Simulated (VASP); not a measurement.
# Ir3C in VASP: a series of runs

Runs on Ir3C. Level: PBE. Tasks: single point, relaxation of the atoms.

Everything below comes from runs of VASP 6.6.1. Logs are shortened: lines on timing, memory, paths and dates and some standing lists are left out, and cuts for length are marked.

**1. The cell of the first run**

The cell holds a slab with vacuum, 4 atoms: a = 2.737 Å, b = 2.737 Å, c = 19.188 Å, α = 90.00°, β = 90.00°, γ = 90.00°.

**2. Single point, PBE**

The input, INCAR:

```
SYSTEM = Ir3C
PREC     = Accurate       ! precision mode
ENCUT    = 520            ! plane-wave cutoff, eV
EDIFF    = 1E-6           ! SCF threshold, eV
ISMEAR   = 0              ! smearing method
SIGMA    = 0.1            ! smearing width, eV
LREAL    = .FALSE.        ! projectors in reciprocal space
LASPH    = .TRUE.         ! aspherical terms in the spheres
NELM     = 100            ! most SCF steps
ALGO     = Normal         ! electronic algorithm
ISIF     = 2              ! what is computed and relaxed
LWAVE    = .FALSE.        ! write WAVECAR
LCHARG   = .TRUE.         ! write CHGCAR
LDIPOL   = .TRUE.       
IDIPOL   = 3            
DIPOL    = 0.5 0.5 0.351
GGA      = PE             ! functional
LELF     = .TRUE.         ! ELF
LVHAR    = .TRUE.       
LVACPOTAV= .TRUE.       
NBANDS   = 24             ! bands
```

The input, KPOINTS:

```
Automatic mesh
0
G
  10 10 1
  0 0 0
```

The input, POSCAR:

```
Ir3C
1.0
    2.7367600872      0.0000000000      0.0000000000
    0.0000000000      2.7367600872      0.0000000000
    0.0000000000      0.0000000000     19.1883373414
Ir C
3 1
Direct
    0.5000000000      0.5000000000      0.2084599582
    0.0000000000      0.0000000000      0.3045662606
    0.5000000000      0.5000000000      0.4006776202
    0.5000000000      0.5000000000      0.4915537442
```

Potentials or basis: VASP PAW PBE potentials, release 64 (Ir, C).

Launch:

```bash
> cat potpaw_PBE.64/Ir/POTCAR potpaw_PBE.64/C/POTCAR > POTCAR
> mpirun -np 1 vasp_std > vasp.out
```

OUTCAR:

```text
SYSTEM = Ir3C
   PREC = Accurate
   ENCUT = 520
   EDIFF = 1E-6
   ISMEAR = 0
   LREAL = .FALSE.
   LASPH = .TRUE.
   NELM = 100
   ISIF = 2
   GGA = PE

 ion  position               nearest neighbor table
   1  0.500  0.500  0.208-   2 2.67   2 2.67   2 2.67   2 2.67
   2  0.000  0.000  0.305-   1 2.67   1 2.67   1 2.67   1 2.67   3 2.67   3 2.67   3 2.67   3 2.67

   3  0.500  0.500  0.401-   4 1.74   2 2.67   2 2.67   2 2.67   2 2.67
   4  0.500  0.500  0.492-   3 1.74

  LATTYP: Found a simple tetragonal cell.
 ALAT       =     2.7367600872
 C/A-ratio  =     7.0113333760

  Lattice vectors:

 A1 = (   2.7367600872,   0.0000000000,   0.0000000000)
 A2 = (   0.0000000000,   2.7367600872,   0.0000000000)
 A3 = (   0.0000000000,   0.0000000000,  19.1883373414)

Analysis of symmetry for initial positions (statically):
=====================================================================
 Subroutine PRICEL returns:
 Original cell was already a primitive cell.

 Routine SETGRP: Setting up the symmetry group for a
 simple tetragonal supercell.

 Subroutine GETGRP returns: Found  8 space group operations
 (whereof  8 operations were pure point group operations)
 out of a pool of 16 trial point group operations.

The static configuration has the point symmetry C_4v.

Analysis of symmetry for dynamics (positions and initial velocities):
=====================================================================
 Subroutine PRICEL returns:
 Original cell was already a primitive cell.

 Routine SETGRP: Setting up the symmetry group for a
 simple tetragonal supercell.

 Subroutine GETGRP returns: Found  8 space group operations
 (whereof  8 operations were pure point group operations)
 out of a pool of 16 trial point group operations.

The dynamic configuration has the point symmetry C_4v.

 Subroutine INISYM returns: Found  8 space group operations
 (whereof  8 operations are pure point group operations),
 and found     1 'primitive' translations

----------------------------------------------------------------------------------------

                                     Primitive cell

  volume of cell :     143.7179

  direct lattice vectors                    reciprocal lattice vectors
     2.736760087  0.000000000  0.000000000     0.365395566  0.000000000  0.000000000
     0.000000000  2.736760087  0.000000000     0.000000000  0.365395566  0.000000000
     0.000000000  0.000000000 19.188337341     0.000000000  0.000000000  0.052114990

  length of vectors
     2.736760087  2.736760087 19.188337341     0.365395566  0.365395566  0.052114990

  position of ions in fractional coordinates (direct lattice)
     0.500000000  0.500000000  0.208459958
     0.000000000  0.000000000  0.304566261
     0.500000000  0.500000000  0.400677620
     0.500000000  0.500000000  0.491553744

  ion indices of the primitive-cell ions
   primitive index   ion index
                 1           1
                 2           2
                 3           3
                 4           4

----------------------------------------------------------------------------------------

 KPOINTS: Automatic mesh

Automatic generation of k-mesh.
 Grid dimensions read from file:
 generate k-points for:   10   10    1

 Generating k-lattice:

  Cartesian coordinates                     Fractional coordinates (reciprocal lattice)
     0.036539557  0.000000000  0.000000000     0.100000000  0.000000000  0.000000000
     0.000000000  0.036539557  0.000000000     0.000000000  0.100000000  0.000000000
     0.000000000  0.000000000  0.052114990     0.000000000  0.000000000  1.000000000

  Length of vectors
     0.036539557  0.036539557  0.052114990

  Shift w.r.t. Gamma in fractional coordinates (k-lattice)
     0.000000000  0.000000000  0.000000000

 Subroutine IBZKPT returns following result:
 ===========================================

 Found     21 irreducible k-points:

 Following reciprocal coordinates:
            Coordinates               Weight
  0.000000  0.000000  0.000000      1.000000
  0.100000  0.000000  0.000000      4.000000
  0.200000  0.000000  0.000000      4.000000
  0.300000  0.000000  0.000000      4.000000
  0.400000  0.000000  0.000000      4.000000
  0.500000  0.000000  0.000000      2.000000
[... 13 lines left out ...]
  0.500000  0.400000  0.000000      4.000000
  0.500000  0.500000  0.000000      1.000000
   k-points           NKPTS =     21   k-points in BZ     NKDIM =     21   number of bands    NBANDS=     24
   number of dos      NEDOS =    301   number of ions     NIONS =      4
   total plane-waves  NPLWV =  57600
   dimension x,y,z NGX =    20 NGY =   20 NGZ =  144
   dimension x,y,z NGXF=    40 NGYF=   40 NGZF=  288
   ions per type =               3   1
   NGX,Y,Z   is equivalent  to a cutoff of  12.15, 12.15, 12.48 a.u.
   NGXF,Y,Z  is equivalent  to a cutoff of  24.30, 24.30, 24.95 a.u.
 SYSTEM =  Ir3C
   PREC   = accura    normal or accurate (medium, high low for compatibility)
   ISTART =      0    job   : 0-new  1-cont  2-samecut
   ICHARG =      2    charge: 1-file 2-atom 10-const
   ISPIN  =      1    spin polarized calculation?
   LNONCOLLINEAR =      F non collinear calculations
   LSORBIT =      F    spin-orbit coupling
   LASPH  =      T    aspherical Exc in radial PAW
   ENCUT  =  520.0 eV  38.22 Ry    6.18 a.u.   5.09  5.09 35.68*2*pi/ulx,y,z
   NELM   =    100;   NELMIN=  2; NELMDL= -5     # of ELM steps
   EDIFF  = 0.1E-05   stopping-criterion for ELM
   LREAL  =      F    real-space projection
   EDIFFG = 0.1E-04   stopping-criterion for IOM
   NSW    =      0    number of steps for IOM
   IBRION =     -1    ionic relax: 0-MD 1-quasi-New 2-CG
   NFREE  =      0    steps in history (QN), initial steepest desc. (CG)
   ISIF   =      2    stress and relaxation
   ISYM   =      2    0-nonsym 1-usesym 2-fastsym
   POTIM  = 0.5000    time-step for ionic-motion
   TEBEG  =    0.0;   TEEND  =   0.0 temperature during run
   PSTRESS=    0.0 pullay stress
   NELECT =      31.0000    total number of electrons
   NUPDOWN=      -1.0000    fix difference up-down
   EMIN   =  10.00;   EMAX   =-10.00  energy-range for DOS
   EFERMI =   0.00;   METHOD = LEGACY
   ISMEAR =     0;   SIGMA  =   0.10  broadening in eV -4-tet -1-fermi 0-gaus
   EFERMI_NEDOS =   21; number of points for ismear=-14 and -15
   IALGO  =     38    algorithm
   IMIX   =      4    mixing-type and parameters
     AMIX     =   0.40;   BMIX     =  1.00
     AMIX_MAG =   1.60;   BMIX_MAG =  1.00
  volume/ion in A,a.u.               =      35.93       242.46
  Fermi-wavevector in a.u.,A,eV,Ry     =   0.981805  1.855342 13.115208  0.963941
  Thomas-Fermi vector in A             =   2.112839
   LORBIT       =      0    0 simple, 1 ext, 2 COOP (PROOUT), +10 PAW based schemes
   GGA     = PE    functional components
   LHFCALC =     F    Hartree Fock is set to
   AEXX    =    0.0000 exact exchange contribution
   IVDW    =     0    specifies the selected vdW correction
   LEPSILON=     F    determine dielectric tensor
   LRPA    =     F    only Hartree local field effects (RPA)
 non-spin polarized calculation
 Gauss-broadening in eV      SIGMA  =   0.10
  energy-cutoff  :      520.00
  volume of cell :      143.72
 maximum number of plane-waves:      3910
   NGX = 11   NGY = 11   NGZ = 71

 dipolmoment           0.000000      0.000000     -0.117674 electrons x Angstroem

 number of electron      30.9999996 magnetization

 dipolmoment           0.000000      0.000000      0.039200 electrons x Angstroem

 Free energy of the ion-electron system (eV)
  ---------------------------------------------------
  ext. energy  EPLUGINS =         0.00000000
  ---------------------------------------------------
  free energy    TOTEN  =       -30.26772209 eV

  energy without entropy =      -30.24854970  energy(sigma->0) =      -30.25813590

 E-fermi :  -0.6205     XC(G=0):  -5.8339

 val. band max:       -0.6706715906   @ k =   0.4000   0.4000   0.0000
 cond. band min:      -0.6161877255   @ k =   0.5000   0.1000   0.0000
 fundamental gap:      0.0544838651
 Fermi energy:        -0.6204774359

 k-point     1 :       0.0000    0.0000    0.0000
  band No.  band energies     occupation
      1     -12.6711      2.00000
      2     -10.1602      2.00000
      3      -8.2373      2.00000
      4      -7.5524      2.00000
      5      -7.5346      2.00000
      6      -5.9309      2.00000
[... 16 lines left out ...]
     23       5.0416      0.00000
     24       5.8023      0.00000

 k-point     2 :       0.1000    0.0000    0.0000
  band No.  band energies     occupation
      1     -12.5402      2.00000
      2      -9.9387      2.00000
      3      -8.0318      2.00000
      4      -7.3924      2.00000
      5      -7.3036      2.00000
      6      -5.8076      2.00000
[... 16 lines left out ...]
     23       5.2702      0.00000
     24       5.9914      0.00000

 k-point     3 :       0.2000    0.0000    0.0000
  band No.  band energies     occupation
      1     -12.1931      2.00000
      2      -9.3594      2.00000
      3      -7.6393      2.00000
      4      -7.1138      2.00000
      5      -6.6470      2.00000
      6      -5.2351      2.00000
[... 16 lines left out ...]
     23       5.9387      0.00000
     24       6.5478      0.00000
[... 433 lines left out ...]
 k-point    20 :       0.5000    0.4000    0.0000
  band No.  band energies     occupation
      1     -10.3452      2.00000
      2      -7.4066      2.00000
      3      -7.3878      2.00000
      4      -7.3155      2.00000
      5      -7.2767      2.00000
      6      -5.8564      2.00000
[... 16 lines left out ...]
     23       7.0676      0.00000
     24       7.8883      0.00000

 k-point    21 :       0.5000    0.5000    0.0000
  band No.  band energies     occupation
      1     -10.2572      2.00000
      2      -7.4869      2.00000
      3      -7.4869      2.00000
      4      -7.4736      2.00000
      5      -7.4122      2.00000
      6      -6.0633      2.00000
[... 16 lines left out ...]
     23       7.8374      0.00000
     24       7.8374      0.00000

------------------------ aborting loop because EDIFF is reached ----------------------------------------

  FORCE on cell =-STRESS in cart. coord.  units (eV):
  Direction    XX          YY          ZZ          XY          YZ          ZX
  --------------------------------------------------------------------------------------
  -------------------------------------------------------------------------------------
  Total        2.4995747      2.4995747      4.9063759      0.0000000      0.0000000     -0.0000000
  in kB       27.8654394     27.8654394     54.6966339      0.0000000      0.0000000     -0.0000000
  external PRESSURE =      36.8091709 kB  Pullay stress =       0.0000000 kB

 VOLUME and BASIS-vectors are now :
 -----------------------------------------------------------------------------
  energy-cutoff  :      520.00
  volume of cell :      143.72
      direct lattice vectors                 reciprocal lattice vectors
     2.736760087  0.000000000  0.000000000     0.365395566  0.000000000  0.000000000
     0.000000000  2.736760087  0.000000000     0.000000000  0.365395566  0.000000000
     0.000000000  0.000000000 19.188337341     0.000000000  0.000000000  0.052114990

 POSITION                                       TOTAL-FORCE (eV/Angst)
 -----------------------------------------------------------------------------------
      1.36838      1.36838      4.00000         0.000000      0.000000     -0.101959
      0.00000      0.00000      5.84412        -0.000000      0.000000     -1.863190
      1.36838      1.36838      7.68834        -0.000000      0.000000      1.322741
      1.36838      1.36838      9.43210        -0.000000      0.000000      0.642407
 -----------------------------------------------------------------------------------
    total drift:                               -0.000000      0.000000      0.000437

  FREE ENERGIE OF THE ION-ELECTRON SYSTEM (eV)
  ---------------------------------------------------
  free  energy   TOTEN  =       -30.2677220922 eV

  energy  without entropy=      -30.2485497040  energy(sigma->0) =      -30.25813590

 vacuum level on the upper side and lower side of the slab         6.044         5.095
```

Wall time 3 min (1 thread of Intel Xeon 8259CL, shared host); peak memory 0.26 GiB.

Results:

| Property | Result |
| --- | --- |
| Free energy | -30.2677 eV |
| Largest force | 1.863 eV/Å |
| Band gap on the k mesh | zero (an odd number of electrons rules out a gap without spin polarisation) |

Forces on the atoms (eV/Å):
```
Ir   0.000  0.000 -0.102
Ir   0.000  0.000 -1.863
Ir   0.000  0.000  1.323
C    0.000  0.000  0.642
```

Caveat: spin-orbit coupling is left out, which moves the levels of the heavy elements.

**3. Single point, PBE**

The input, INCAR:

```
ALGO     = Normal         # electronic algorithm
DIPOL    = 0.5 0.5 0.341
EDIFF    = 1E-6           # SCF threshold, eV
ENCUT    = 520            # plane-wave cutoff, eV
GGA      = PE             # functional
IDIPOL   = 3            
ISIF     = 2              # what is computed and relaxed
ISMEAR   = 0              # smearing method
LASPH    = True           # aspherical terms in the spheres
LCHARG   = False          # write CHGCAR
LDIPOL   = True         
LREAL    = False          # projectors in reciprocal space
LWAVE    = False          # write WAVECAR
NBANDS   = 24             # bands
NELM     = 60             # most SCF steps
PREC     = Accurate       # precision mode
SIGMA    = 0.1            # smearing width, eV
```

The input, KPOINTS:

```
k-points
0
Gamma
  10 10 1
```

Changes to POSCAR since step 2:

```diff
@@ -11,2 +11,2 @@
     0.5000000000      0.5000000000      0.4006776202
-    0.5000000000      0.5000000000      0.4915537442
+    1.0000000000      1.0000000000      0.4489024110
```

Potentials or basis: VASP PAW PBE potentials, release 64 (Ir, C).

Launch:

```bash
> cat potpaw_PBE.64/Ir/POTCAR potpaw_PBE.64/C/POTCAR > POTCAR
> mpirun -np 1 vasp_std > vasp.out
```

Wall time 2.8 min (1 thread of Intel Xeon 8259CL, shared host); peak memory 0.26 GiB.

Results (log left out):

| Item | Value |
| --- | --- |
| Free energy | -30.8024 eV |
| Largest force | 3.443 eV/Å |
| Band gap on the k mesh | zero (an odd number of electrons rules out a gap without spin polarisation) |

Forces in eV/Å, atoms in the order of the input:
```
Ir   0.000  0.000  0.070
Ir   0.000  0.000 -3.443
Ir   0.000  0.000  3.274
C    0.000  0.000  0.099
```

Levels at points of the mesh, in eV from the Fermi level:
| k point | band 12 | band 13 | band 14 | band 15 | band 16 | band 17 | band 18 | band 19 | band 20 | band 21 |
| --- | --- | --- | --- | --- | --- | --- | --- | --- | --- | --- |
| (0.00, 0.00, 0.00) | -2.39 | -1.90 | -1.53 | -0.53 | 0.09 | 0.09 | 0.78 | 0.81 | 2.77 | 3.06 |
| (0.50, 0.00, 0.00) | -2.30 | -1.41 | -0.95 | -0.32 | -0.03 | 0.28 | 0.57 | 1.92 | 2.17 | 4.86 |
| (0.50, 0.50, 0.00) | 0.12 | 0.19 | 0.45 | 1.19 | 1.19 | 1.25 | 1.97 | 4.64 | 5.83 | 5.83 |

Caveat: spin-orbit coupling is left out, which moves the levels of the heavy elements.

**4. Relaxation of the atoms, PBE**

The input, INCAR:

```
PREC = Accurate
ENCUT = 520
EDIFF = 1E-6
ISMEAR = 0
SIGMA = 0.1
LREAL = F
LASPH = T
NELM = 100
ALGO = Normal
ISIF = 2
LWAVE = F
LCHARG = F
LDIPOL = T
IDIPOL = 3
DIPOL = 0.5 0.5 0.357
GGA = PE
IBRION = 2
NSW = 36
EDIFFG = -0.025
```

The input, KPOINTS:

```
Automatic mesh
0
Gamma
  10 10 1
```

The input, POSCAR:

```
Ir3C
1.0
    2.7367600872      0.0000000000      0.0000000000
    0.0000000000      2.7367600872      0.0000000000
    0.0000000000      0.0000000000     19.1883373414
Ir C
3 1
Selective dynamics
Direct
    0.5000000000      0.5000000000      0.2084599582  F F F
    0.0000000000      0.0000000000      0.3045662606  F F F
    0.5000000000      0.5000000000      0.4006776202  F F F
    0.5000000000      0.5000000000      0.5142882974  F F T
```

Launch:

```bash
> cat potpaw_PBE.64/Ir/POTCAR potpaw_PBE.64/C/POTCAR > POTCAR
> mpirun -np 1 vasp_std > vasp.out
```

It took 9.7 min on 1 thread of Intel Xeon Platinum 8259CL at 2.50GHz (Skylake/Cascade Lake), shared host; peak memory 0.26 GiB.

Results (log left out):

| Property | Result |
| --- | --- |
| Free energy | -30.2737 eV |
| Energy gained by relaxing | 308.8 meV/atom |
| Ionic steps | 10 |
| Band gap on the k mesh | zero (an odd number of electrons rules out a gap without spin polarisation) |

The path:
| step | energy change (eV) | largest force on free atoms (eV/Å) | pressure (GPa) |
| --- | --- | --- | --- |
| 1 | 0.0000 | 3.5288 | -3.78 |
| 2 | -0.6278 | 3.7398 | -1.97 |
| 3 | 0.6630 | 18.3389 | 15.61 |
| 4 | -0.9343 | 3.2030 | -0.63 |
| 5 | -1.1881 | 1.9210 | 4.77 |
| 6 | -1.2235 | 0.8130 | 2.29 |
| 7 | -1.2349 | 0.1320 | 2.97 |
| 8 | -1.2349 | 0.1311 | 3.21 |
| 9 | -1.2349 | 0.1303 | 2.97 |
| 10 | -1.2352 | 0.0007 | 3.09 |

Final structure:
```yaml
crystal:
  lattice:
    - [2.73676, 0.00000, 0.00000]
    - [0.00000, 2.73676, 0.00000]
    - [0.00000, 0.00000, 19.18834]
  atoms:
    - { symbol: Ir, position: [0.50000, 0.50000, 0.20846] }
    - { symbol: Ir, position: [0.00000, 0.00000, 0.30457] }
    - { symbol: Ir, position: [0.50000, 0.50000, 0.40068] }
    - { symbol: C, position: [0.50000, 0.50000, 0.49255] }
```

Levels at points of the mesh, in eV from the Fermi level:
| k point | band 12 | band 13 | band 14 | band 15 | band 16 | band 17 | band 18 | band 19 |
| --- | --- | --- | --- | --- | --- | --- | --- | --- |
| (0.00, 0.00, 0.00) | -1.93 | -1.51 | -1.08 | -0.48 | 0.05 | 0.46 | 0.46 | 1.76 |
| (0.50, 0.00, 0.00) | -1.93 | -1.69 | -0.99 | -0.50 | 0.48 | 0.48 | 1.63 | 1.72 |
| (0.50, 0.50, 0.00) | 0.04 | 0.08 | 1.12 | 1.12 | 1.31 | 1.40 | 1.98 | 4.49 |

Caveat: spin-orbit coupling is left out, which moves the levels of the heavy elements.

**5. The runs side by side**

| task | cell | atoms held fixed (from 0) | atoms held along some axes (from 0) | gap on the mesh (eV) | largest force (eV/Å) |
| --- | --- | --- | --- | --- | --- |
| single point | as given, atomic positions A | - | - | none | 1.86 |
| single point | as given, atomic positions B | - | - | none | 3.44 |
| relaxation of the atoms | atoms relaxed, atomic positions C | [0, 1, 2] | atom 3 along a and b | none | - |

Alike in all rows: level PBE; potentials or basis VASP PAW PBE potentials, release 64 (Ir, C); no spin polarisation; k mesh 10 × 10 × 1; cutoff (eV) 520; smearing gaussian 0.1 eV.

Caveats: spin-orbit coupling is left out, which moves the levels of the heavy elements.

Total energies depend on the potentials used, so only differences within one code and one set of settings carry meaning.

The gap in the log of VASP goes by the Fermi energy; the results here count the filled bands.